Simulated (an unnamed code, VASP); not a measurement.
## CaF2: VASP beside the unnamed code

POSCAR

```
CaF2
1.0
    0.0000000000      2.7310000000      2.7310000000
    2.7310000000      0.0000000000      2.7310000000
    2.7310000000      2.7310000000      0.0000000000
Ca F
1 2
Direct
    0.0000000000      0.0000000000      0.0000000000
    0.7500000000      0.7500000000      0.7500000000
    0.2500000000      0.2500000000      0.2500000000
```

The input INCAR.step1:

```
  PREC = Accurate
  ENCUT = 580
  EDIFF = 1E-5
  ISMEAR = -1
  SIGMA = 0.05
  LREAL = F
  LASPH = T
  NELM = 120
  ALGO = Normal
  ISIF = 2
  LWAVE = T
  LCHARG = F
  NBANDS = 19
  GGA = PE
  GGA_COMPAT = F
```

INCAR.step2

```
  PREC = Accurate
  ENCUT = 580
  EDIFF = 1E-6
  ISMEAR = -1
  SIGMA = 0.05
  LREAL = F
  LASPH = T
  NELM = 120
  ALGO = Normal
  ISIF = 2
  LWAVE = F
  LCHARG = F
  METAGGA = R2SCAN
  LHFCALC = T
  AEXX = 0.1
  LMIXTAU = T
  PRECFOCK = Normal
  NBANDS = 19
  ISTART = 1
  GGA_COMPAT = F
```

KPOINTS

```
regular mesh
0
Gamma
  4 4 4
```

File input.yaml:

```yaml
crystal:
  lattice:
    - [0.0, 2.731, 2.731]
    - [2.731, 0.0, 2.731]
    - [2.731, 2.731, 0.0]
  atoms:
    - { symbol: Ca, position: [0.0, 0.0, 0.0] }
    - { symbol: F, position: [0.75, 0.75, 0.75] }
    - { symbol: F, position: [0.25, 0.25, 0.25] }
hamiltonian:
  xc: r2scanh
  pseudopotentials: { kind: paw }
kpoints:
  mp_grid: { grid: [4, 4, 4] }
  band_path:
    path:
      - [[0.0, 0.0, 0.0], [0.5, 0.0, 0.5], [0.5, 0.25, 0.75], [0.375, 0.375, 0.75], [0.0, 0.0, 0.0], [0.5, 0.5, 0.5], [0.625, 0.25, 0.625], [0.5, 0.25, 0.75], [0.5, 0.5, 0.5], [0.375, 0.375, 0.75]]
      - [[0.625, 0.25, 0.625], [0.5, 0.0, 0.5]]
    npoints: 4
scf:
  occupations: { method: fermi_dirac, width: 0.05 }
  n_extra_bands: 7
output:
  forces: true
  stress: true
  eigenvalues: true
  fatbands: false
  write_density: true
  write_potential: true
  elf: true
  volumetric_format: npy
```

Alike in both runs: functional r2SCANh; k mesh 4 × 4 × 4; occupations fermi-dirac, width 0.05 eV; no spin polarisation.

```csv
,VASP,unnamed code
version,VASP 6.6.1,unnamed code
potentials or method,"VASP PAW PBE potentials, release 64 (Ca_sv, F)",unnamed-code PAW
plane-wave cutoff (eV),580,500
valence electrons in the cell,24,24
task,single point,band structure
```

VASP gave:

| Quantity | Value |
| --- | --- |
| gap on the k mesh at the Fermi level (eV) | 8.97 |
| least direct gap on the mesh (eV) | 9.23 |
| pressure (GPa) | -1.0 |

Problem. Estimate the unnamed code's values.

Solution. gap on the k mesh at the Fermi level (eV): 8.97; least direct gap on the mesh (eV): 9.24; pressure (GPa): -1.5.

VASP's potentials were made for PBE, not for r2SCANh.

The k mesh is coarse, so the values compare programs but aren't converged.

How long it took:

|  | VASP | unnamed code |
| --- | --- | --- |
| wall time | not given | 69 s |
| run on | 1 core | 2 threads |
| processor | virtual AMD Turin | Arm Neoverse V1 |
| launch command | `mpirun -np 1 vasp_std > vasp.out` | `dft run input.yaml --threads 2 --pin off --max-ram 5632MiB --backend cpu --events-out ev --progress --plain --runs-dir out` |

Each time is that of a single run on a host shared with other jobs, which can slow it. A run may also have computed things that aren't shown. The unnamed code was a development build.
